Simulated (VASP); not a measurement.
# CoSi: single point with r2SCAN

The system is CoSi.

```
CELL_PARAMETERS angstrom
4.38306 0.00000 0.00000
0.00000 4.38306 0.00000
0.00000 0.00000 4.38306
ATOMIC_POSITIONS crystal
Co 0.14569 0.14569 0.14569
Co 0.35431 0.85431 0.64569
Co 0.64569 0.35431 0.85431
Co 0.85431 0.64569 0.35431
Si 0.84364 0.84364 0.84364
Si 0.65636 0.15636 0.34364
Si 0.34364 0.65636 0.15636
Si 0.15636 0.34364 0.65636
```

* Program: VASP 6.6.1
* Task: single point
* Functional: r2SCAN
* Potentials or basis: VASP PAW PBE potentials, release 64 (Co, Si)
* Cutoff: 520 eV
* k mesh: 8 × 8 × 8
* Occupations: gaussian, width 0.1 eV
* Spin: no spin polarisation
* Dipole correction: no
* Further INCAR settings: ALGO = Normal; EDIFF = 1e-06; NBANDS = 36

The pressure is 0.1 GPa, the largest force is 0.004 eV/Å and the band gap on the k mesh is zero (bands 26 and 27 overlap by 0.21 eV).

Forces in eV/Å, atoms in the order of the input:
```
Co   0.002  0.002  0.002
Co  -0.002 -0.002  0.002
Co   0.002 -0.002 -0.002
Co  -0.002  0.002 -0.002
Si   0.000  0.000  0.000
Si   0.000  0.000  0.000
Si   0.000  0.000  0.000
Si   0.000  0.000  0.000
```

Levels at points of the mesh, in eV from the Fermi level:
```
           k point  band 24  band 25  band 26  band 27  band 28  band 29
(0.00, 0.00, 0.00)    -0.90    -0.03    -0.03    -0.03     2.84     2.84
(0.50, 0.00, 0.00)    -0.74    -0.54    -0.54     1.07     1.07     1.69
(0.50, 0.50, 0.00)    -1.13    -0.07    -0.07     0.66     0.66     2.26
(0.50, 0.50, 0.50)    -1.37    -0.23    -0.23    -0.23    -0.23     6.07
```

Wall time 8.9 min on 1 thread of Intel Xeon 8259CL, with other jobs on the host, peak memory 0.28 GiB.

Caveat: the PAW data sets were made with another functional, which shifts forces and pressure a little; the run has no spin polarisation. Spin polarisation is off, so any magnetic state and its effect on volume and gap are missing.
